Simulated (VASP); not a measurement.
Wanted: the native input for a VASP 6.6.1 run.

```yaml
Task: single point
Functional: PBE
Potentials_or_basis: VASP PAW PBE potentials, release 64 (Ti_sv, H)
Cutoff: 500 eV
k_mesh: 6 × 6 × 6
Occupations: gaussian, width 0.1 eV
Spin: collinear spin
Starting_moments: "[1.0, 0.0, 0.0, 0.0, 0.0, 0.0] μB"
Dipole_correction: no
Further_INCAR_settings: ALGO = Normal; EDIFF = 1e-06; NBANDS = 22
```

The structure of TiH5 lies in POSCAR:

```
TiH5
1.0
   -1.8003970648      1.8003970648      2.6497438993
    1.8003970648     -1.8003970648      2.6497438993
    1.8003970648      1.8003970648     -2.6497438993
Ti H
1 5
Direct
    0.0000000000      0.0000000000      0.0000000000
    0.3308141253      0.3308141253      0.0000000000
    0.6691858747      0.6691858747      0.0000000000
    0.7500000000      0.2500000000      0.5000000000
    0.2500000000      0.7500000000      0.5000000000
    0.5000000000      0.5000000000      0.0000000000
```

The cell was generated, and may not be a known phase.

These files were run (other wordings do the same):

INCAR

```
ALGO = Normal
EDIFF = 1E-6
ENCUT = 500
GGA = PE
GGA_COMPAT = F
ISIF = 2
ISMEAR = 0
ISPIN = 2
LASPH = T
LCHARG = F
LMAXMIX = 4
LORBIT = 11
LREAL = F
LWAVE = F
MAGMOM = 1 0 0 0 0 0
NBANDS = 22
NELM = 200
PREC = Accurate
SIGMA = 0.1
```

KPOINTS

```
k-points
0
Gamma
  6 6 6
```

Potentials or basis: VASP PAW PBE potentials, release 64 (Ti_sv, H).

Launch:

```sh
$ cat potpaw_PBE.64/Ti_sv/POTCAR potpaw_PBE.64/H/POTCAR > POTCAR
$ mpirun -np 1 vasp_std > vasp.out
```

Results of the run:

```
Pressure                                              : 0.1 GPa
Largest force                                         : 0.032 eV/Å
Net moment                                            : 0.44 μB per cell
Site moments                                          : Ti +0.37; H -0.00, -0.01, +0.00 (each value once) μB
Valence electrons inside the program's atomic spheres : Ti 10.16; H 0.62, 0.51, 0.63 (each value once)
```

Caveat: a moment this small can come from the mesh or the smearing.

It took 96 s on 1 thread of Intel Xeon 8481C, on a shared host, peak memory 0.19 GiB.
